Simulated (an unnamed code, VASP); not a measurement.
**Two plane-wave programs on Sn2Ge**

Contents of INCAR:

```
SYSTEM = Sn2Ge
ALGO = Normal
EDIFF = 1E-6
ENCUT = 520
GGA = PE
ISIF = 2
ISMEAR = -1
LASPH = .TRUE.
LCHARG = .FALSE.
LREAL = .FALSE.
LWAVE = .FALSE.
NBANDS = 51
NELM = 100
PREC = Accurate
SIGMA = 0.02
```

The input KPOINTS:

```
k-points
0
G
  6 6 2
  0 0 0
```

POSCAR

```
Sn2Ge
1.0
    4.4544766959      0.0000000000      0.0000000000
   -2.2272383479      3.8576899792      0.0000000000
    0.0000000000      0.0000000000     10.8392198722
Ge Sn
2 4
Direct
    0.0000000000      0.0000000000      0.8860075590
    0.0000000000      0.0000000000      0.1139924410
    0.6666666667      0.3333333333      0.5487245238
    0.3333333333      0.6666666667      0.1894826606
    0.6666666667      0.3333333333      0.8105173394
    0.3333333333      0.6666666667      0.4512754762
```

Input for the unnamed code:

```yaml
crystal:
  lattice:
    - [4.4544766959, 0.0, 0.0]
    - [-2.2272383479, 3.8576899792, 0.0]
    - [0.0, 0.0, 10.8392198722]
  atoms:
    - { symbol: Ge, position: [0.0, 0.0, 0.886007559] }
    - { symbol: Sn, position: [0.6666666667, 0.3333333333, 0.5487245238] }
    - { symbol: Sn, position: [0.3333333333, 0.6666666667, 0.1894826606] }
    - { symbol: Sn, position: [0.6666666667, 0.3333333333, 0.8105173394] }
    - { symbol: Sn, position: [0.3333333333, 0.6666666667, 0.4512754762] }
    - { symbol: Ge, position: [0.0, 0.0, 0.113992441] }
kpoints:
  mp_grid: { grid: [6, 6, 2] }
  band_path:
    path:
      - [[0.0, 0.0, 0.0], [0.5, -5.807608846538e-17, -1.435089484782e-18], [0.3333333333333, 0.3333333333333, -2.870178969563e-18], [0.0, 0.0, 0.0], [7.919023434987e-51, 2.61740156154e-35, 0.5], [0.5, -5.825768047219e-17, 0.5], [0.3333333333333, 0.3333333333333, 0.5], [7.919023434987e-51, 2.61740156154e-35, 0.5]]
      - [[0.5, -5.825768047219e-17, 0.5], [0.5, -5.807608846538e-17, -1.435089484782e-18]]
      - [[0.3333333333333, 0.3333333333333, 0.5], [0.3333333333333, 0.3333333333333, -2.870178969563e-18]]
    npoints: 10
hamiltonian:
  xc: pbe
scf:
  occupations: { method: fermi_dirac, width: 0.02 }
  n_extra_bands: 5
output:
  forces: true
  stress: true
  eigenvalues: true
```

Alike in both runs: task single point; functional PBE; k mesh 6 × 6 × 2; occupations fermi-dirac, width 0.02 eV; no spin polarisation.

|  | VASP | unnamed code |
| --- | --- | --- |
| version | VASP 6.6.1 | unnamed code |
| potentials or method | VASP PAW PBE potentials, release 64 (Ge_d, Sn_d) | plane waves, PAW |
| plane-wave cutoff (eV) | 520 | 420 |
| valence electrons in the cell | 84 | 84 |

```csv
,VASP,unnamed code,unnamed code less VASP
pressure (GPa),1.8,1.8,+0.04
rms of the force components (eV/Å),0.030,0.030,+0.0004
```

Time and hardware:

|  | unnamed code | VASP |
| --- | --- | --- |
| wall time | 9.8 s | not given |
| run on | 4 threads | 1 core |
| processor | Arm Neoverse N1 | virtual AMD Turin |
| launch command | `dft run input.yaml --threads 4 --pin off --max-ram 6451MiB --backend cpu --events-out ev --progress --plain --runs-dir out` | `mpirun -np 1 vasp_std > vasp.out` |

Each time is that of a single run on a host shared with other jobs, which can slow it. A time includes anything else that the run computed. The unnamed code was a development build. These times show the scale of the cost.
